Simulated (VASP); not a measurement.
# AgCl (Fm-3m) in VASP: single point with PBEsol

Aim: the single point of AgCl with PBEsol.

Program: VASP 6.6.1. These are calculated values, not measurements. Logs are shortened: lines on timing, memory, paths and dates and some standing lists are left out, and cuts for length are marked.

### 1 The cell of the first run

Symmetry: Fm-3m, No. 225, cubic system. The conventional cell has a = 5.546 Å, b = 5.546 Å, c = 5.546 Å, α = 90.00°, β = 90.00°, γ = 90.00°. Within 3.7 Å of Ag (site symmetry m-3m) lie 6 Cl at 2.77 Å. Within 3.7 Å of Cl (site symmetry m-3m) lie 6 Ag at 2.77 Å.

### 2 Single point, PBEsol

Contents of INCAR:

```
SYSTEM = AgCl
PREC = Accurate ; ENCUT = 630
EDIFF = 1E-6 ; ISMEAR = 1
SIGMA = 0.5 ; LREAL = .False.
LASPH = .True. ; NELM = 120
ALGO = Normal ; ISIF = 2
LWAVE = .False. ; LCHARG = .False.
GGA = PS ; NBANDS = 20
GGA_COMPAT = .False.
```

Contents of KPOINTS:

```
regular mesh
0
Gamma
  6 6 6
  0 0 0
```

Contents of POSCAR:

```
AgCl
1.0
    0.0000000000      2.7731725637      2.7731725637
    2.7731725637      0.0000000000      2.7731725637
    2.7731725637      2.7731725637      0.0000000000
Ag Cl
1 1
Direct
    0.0000000000      0.0000000000      0.0000000000
    0.5000000000      0.5000000000      0.5000000000
```

Potentials or basis: VASP PAW PBE potentials, release 64 (Ag_sv_GW, Cl).

Launch:

```
> cat potpaw_PBE.64/Ag_sv_GW/POTCAR potpaw_PBE.64/Cl/POTCAR > POTCAR
> mpirun -np 1 vasp_std > vasp.out
```

OUTCAR:

```text
SYSTEM = AgCl
   PREC = Accurate
   ENCUT = 630
   EDIFF = 1E-6
   ISMEAR = 1
   LREAL = .False.
   LASPH = .True.
   NELM = 120
   ISIF = 2
   GGA = PS

 ion  position               nearest neighbor table
   1  0.000  0.000  0.000-
   2  0.500  0.500  0.500-

  LATTYP: Found a face centered cubic cell.
 ALAT       =     5.5463451274

  Lattice vectors:

 A1 = (   0.0000000000,   2.7731725637,   2.7731725637)
 A2 = (   2.7731725637,   0.0000000000,   2.7731725637)
 A3 = (   2.7731725637,   2.7731725637,   0.0000000000)

Analysis of symmetry for initial positions (statically):
=====================================================================
 Subroutine PRICEL returns:
 Original cell was already a primitive cell.

 Routine SETGRP: Setting up the symmetry group for a
 face centered cubic supercell.

 Subroutine GETGRP returns: Found 48 space group operations
 (whereof 48 operations were pure point group operations)
 out of a pool of 48 trial point group operations.

The static configuration has the point symmetry O_h .

Analysis of symmetry for dynamics (positions and initial velocities):
=====================================================================
 Subroutine PRICEL returns:
 Original cell was already a primitive cell.

 Routine SETGRP: Setting up the symmetry group for a
 face centered cubic supercell.

 Subroutine GETGRP returns: Found 48 space group operations
 (whereof 48 operations were pure point group operations)
 out of a pool of 48 trial point group operations.

The dynamic configuration has the point symmetry O_h .

 Subroutine INISYM returns: Found 48 space group operations
 (whereof 48 operations are pure point group operations),
 and found     1 'primitive' translations

----------------------------------------------------------------------------------------

                                     Primitive cell

  volume of cell :      42.6541

  direct lattice vectors                    reciprocal lattice vectors
     0.000000000  2.773172564  2.773172564    -0.180298913  0.180298913  0.180298913
     2.773172564  0.000000000  2.773172564     0.180298913 -0.180298913  0.180298913
     2.773172564  2.773172564  0.000000000     0.180298913  0.180298913 -0.180298913

  length of vectors
     3.921858250  3.921858250  3.921858250     0.312286879  0.312286879  0.312286879

  position of ions in fractional coordinates (direct lattice)
     0.000000000  0.000000000  0.000000000
     0.500000000  0.500000000  0.500000000

  ion indices of the primitive-cell ions
   primitive index   ion index
                 1           1
                 2           2

----------------------------------------------------------------------------------------

 KPOINTS: regular mesh

Automatic generation of k-mesh.
 Grid dimensions read from file:
 generate k-points for:    6    6    6

 Generating k-lattice:

  Cartesian coordinates                     Fractional coordinates (reciprocal lattice)
    -0.030049819  0.030049819  0.030049819     0.166666667  0.000000000  0.000000000
     0.030049819 -0.030049819  0.030049819     0.000000000  0.166666667  0.000000000
     0.030049819  0.030049819 -0.030049819     0.000000000  0.000000000  0.166666667

  Length of vectors
     0.052047813  0.052047813  0.052047813

  Shift w.r.t. Gamma in fractional coordinates (k-lattice)
     0.000000000  0.000000000  0.000000000

 Subroutine IBZKPT returns following result:
 ===========================================

 Found     16 irreducible k-points:

 Following reciprocal coordinates:
            Coordinates               Weight
  0.000000  0.000000  0.000000      1.000000
  0.166667  0.000000  0.000000      8.000000
  0.333333  0.000000  0.000000      8.000000
  0.500000  0.000000  0.000000      4.000000
  0.166667  0.166667  0.000000      6.000000
  0.333333  0.166667  0.000000     24.000000
[... 8 lines left out ...]
 -0.333333  0.333333  0.166667     24.000000
 -0.333333  0.500000  0.166667     12.000000
   k-points           NKPTS =     16   k-points in BZ     NKDIM =     16   number of bands    NBANDS=     20
   number of dos      NEDOS =    301   number of ions     NIONS =      2
   total plane-waves  NPLWV =  32768
   dimension x,y,z NGX =    32 NGY =   32 NGZ =   32
   dimension x,y,z NGXF=    64 NGYF=   64 NGZF=   64
   ions per type =               1   1
   NGX,Y,Z   is equivalent  to a cutoff of  13.56, 13.56, 13.56 a.u.
   NGXF,Y,Z  is equivalent  to a cutoff of  27.13, 27.13, 27.13 a.u.
 SYSTEM =  AgCl
   PREC   = accura    normal or accurate (medium, high low for compatibility)
   ISTART =      0    job   : 0-new  1-cont  2-samecut
   ICHARG =      2    charge: 1-file 2-atom 10-const
   ISPIN  =      1    spin polarized calculation?
   LNONCOLLINEAR =      F non collinear calculations
   LSORBIT =      F    spin-orbit coupling
   LASPH  =      T    aspherical Exc in radial PAW
   ENCUT  =  630.0 eV  46.30 Ry    6.80 a.u.   8.03  8.03  8.03*2*pi/ulx,y,z
   NELM   =    120;   NELMIN=  2; NELMDL= -5     # of ELM steps
   EDIFF  = 0.1E-05   stopping-criterion for ELM
   LREAL  =      F    real-space projection
   EDIFFG = 0.1E-04   stopping-criterion for IOM
   NSW    =      0    number of steps for IOM
   IBRION =     -1    ionic relax: 0-MD 1-quasi-New 2-CG
   NFREE  =      0    steps in history (QN), initial steepest desc. (CG)
   ISIF   =      2    stress and relaxation
   ISYM   =      2    0-nonsym 1-usesym 2-fastsym
   POTIM  = 0.5000    time-step for ionic-motion
   TEBEG  =    0.0;   TEEND  =   0.0 temperature during run
   PSTRESS=    0.0 pullay stress
   NELECT =      26.0000    total number of electrons
   NUPDOWN=      -1.0000    fix difference up-down
   EMIN   =  10.00;   EMAX   =-10.00  energy-range for DOS
   EFERMI =   0.00;   METHOD = LEGACY
   ISMEAR =     1;   SIGMA  =   0.50  broadening in eV -4-tet -1-fermi 0-gaus
   EFERMI_NEDOS =   21; number of points for ismear=-14 and -15
   IALGO  =     38    algorithm
   IMIX   =      4    mixing-type and parameters
     AMIX     =   0.40;   BMIX     =  1.00
     AMIX_MAG =   1.60;   BMIX_MAG =  1.00
  volume/ion in A,a.u.               =      21.33       143.92
  Fermi-wavevector in a.u.,A,eV,Ry     =   1.388073  2.623078 26.214989  1.926747
  Thomas-Fermi vector in A             =   2.512234
   LORBIT       =      0    0 simple, 1 ext, 2 COOP (PROOUT), +10 PAW based schemes
   GGA     = PS    functional components
   LHFCALC =     F    Hartree Fock is set to
   AEXX    =    0.0000 exact exchange contribution
   IVDW    =     0    specifies the selected vdW correction
   LEPSILON=     F    determine dielectric tensor
   LRPA    =     F    only Hartree local field effects (RPA)
 non-spin polarized calculation
 Methfessel and Paxton  Order N= 1 SIGMA  =   0.50
  energy-cutoff  :      630.00
  volume of cell :       42.65
 maximum number of plane-waves:      1544
   NGX = 17   NGY = 17   NGZ = 17

 number of electron      26.0000001 magnetization

 Free energy of the ion-electron system (eV)
  ---------------------------------------------------
  ext. energy  EPLUGINS =         0.00000000
  ---------------------------------------------------
  free energy    TOTEN  =        -3.96117636 eV

  energy without entropy =       -3.98417633  energy(sigma->0) =       -3.96884302

 E-fermi :   3.4847     XC(G=0): -10.3443

 val. band max:        3.2448870076   @ k =   0.5000   0.0000   0.0000
 cond. band min:       3.9755534642   @ k =   0.0000   0.0000   0.0000
 fundamental gap:      0.7306664566
 Fermi energy:         3.4847460054

 k-point     1 :       0.0000    0.0000    0.0000
  band No.  band energies     occupation
      1     -86.4267      2.00000
      2     -49.9758      2.00000
      3     -49.9758      2.00000
      4     -49.9758      2.00000
      5     -11.8997      2.00000
      6       0.7723      2.00000
[... 12 lines left out ...]
     19      16.4157      0.00000
     20      16.4174      0.00000

 k-point     2 :       0.1667    0.0000    0.0000
  band No.  band energies     occupation
      1     -86.4268      2.00000
      2     -49.9766      2.00000
      3     -49.9760      2.00000
      4     -49.9760      2.00000
      5     -11.7934      2.00000
      6      -0.3017      2.00000
[... 12 lines left out ...]
     19      15.1203      0.00000
     20      15.7015      0.00000

 k-point     3 :       0.3333    0.0000    0.0000
  band No.  band energies     occupation
      1     -86.4267      2.00000
      2     -49.9781      2.00000
      3     -49.9762      2.00000
      4     -49.9762      2.00000
      5     -11.5664      2.00000
      6      -1.5703      2.00000
[... 12 lines left out ...]
     19      15.9890      0.00000
     20      15.9890      0.00000

 k-point     4 :       0.5000    0.0000    0.0000
  band No.  band energies     occupation
      1     -86.4267      2.00000
      2     -49.9788      2.00000
      3     -49.9763      2.00000
      4     -49.9763      2.00000
      5     -11.4446      2.00000
      6      -2.0759      2.00000
[... 12 lines left out ...]
     19      16.9113      0.00000
     20      16.9113      0.00000

 k-point     5 :       0.1667    0.1667    0.0000
  band No.  band energies     occupation
      1     -86.4268      2.00000
      2     -49.9766      2.00000
      3     -49.9761      2.00000
      4     -49.9761      2.00000
      5     -11.7648      2.00000
      6      -0.7916      2.00000
[... 12 lines left out ...]
     19      17.2533      0.00000
     20      17.9091      0.00000
[... 169 lines left out ...]
      6      -1.1454      2.00000
[... 12 lines left out ...]
     19      18.4046      0.00000
     20      18.4055      0.00000

 k-point    14 :       0.5000    0.3333    0.1667
  band No.  band energies     occupation
      1     -86.4267      2.00000
      2     -49.9780      2.00000
      3     -49.9771      2.00000
      4     -49.9766      2.00000
      5     -11.4695      2.00000
      6      -1.4818      2.00000
[... 12 lines left out ...]
     19      17.6740      0.00000
     20      19.2263      0.00000

 k-point    15 :      -0.3333    0.3333    0.1667
  band No.  band energies     occupation
      1     -86.4267      2.00000
      2     -49.9782      2.00000
      3     -49.9774      2.00000
      4     -49.9768      2.00000
      5     -11.4064      2.00000
      6      -1.3837      2.00000
[... 12 lines left out ...]
     19      16.6721      0.00000
     20      18.3979      0.00000

 k-point    16 :      -0.3333    0.5000    0.1667
  band No.  band energies     occupation
      1     -86.4267      2.00000
      2     -49.9782      2.00000
      3     -49.9774      2.00000
      4     -49.9770      2.00000
      5     -11.4025      2.00000
      6      -1.0000      2.00000
[... 12 lines left out ...]
     19      17.4509      0.00000
     20      18.3769      0.00000

------------------------ aborting loop because EDIFF is reached ----------------------------------------

  FORCE on cell =-STRESS in cart. coord.  units (eV):
  Direction    XX          YY          ZZ          XY          YZ          ZX
  --------------------------------------------------------------------------------------
  -------------------------------------------------------------------------------------
  Total       -0.7552204     -0.7552204     -0.7552204     -0.0000000      0.0000000     -0.0000000
  in kB      -28.3676665    -28.3676665    -28.3676665     -0.0000000      0.0000000     -0.0000000
  external PRESSURE =     -28.3676665 kB  Pullay stress =       0.0000000 kB

 VOLUME and BASIS-vectors are now :
 -----------------------------------------------------------------------------
  energy-cutoff  :      630.00
  volume of cell :       42.65
      direct lattice vectors                 reciprocal lattice vectors
     0.000000000  2.773172564  2.773172564    -0.180298913  0.180298913  0.180298913
     2.773172564  0.000000000  2.773172564     0.180298913 -0.180298913  0.180298913
     2.773172564  2.773172564  0.000000000     0.180298913  0.180298913 -0.180298913

 POSITION                                       TOTAL-FORCE (eV/Angst)
 -----------------------------------------------------------------------------------
      0.00000      0.00000      0.00000         0.000000     -0.000000     -0.000000
      2.77317      2.77317      2.77317        -0.000000      0.000000      0.000000
 -----------------------------------------------------------------------------------
    total drift:                                0.000000     -0.000000     -0.000000

  FREE ENERGIE OF THE ION-ELECTRON SYSTEM (eV)
  ---------------------------------------------------
  free  energy   TOTEN  =        -3.9611763601 eV

  energy  without entropy=       -3.9841763300  energy(sigma->0) =       -3.96884302
```

Run time: 14 s. Hardware: 1 thread of AMD EPYC 7R13 (Zen 3), shared host; peak memory 0.16 GiB.

What came out:

* Free energy: -3.9612 eV
* Pressure: -2.8 GPa
* Band gap on the k mesh: 0.73 eV (least direct gap 3.07 eV)

Caveat: semilocal functionals underestimate gaps, and a narrow one can read as zero; the PAW data sets were made with another functional, which shifts forces and pressure a little. A k mesh can miss the band edges.
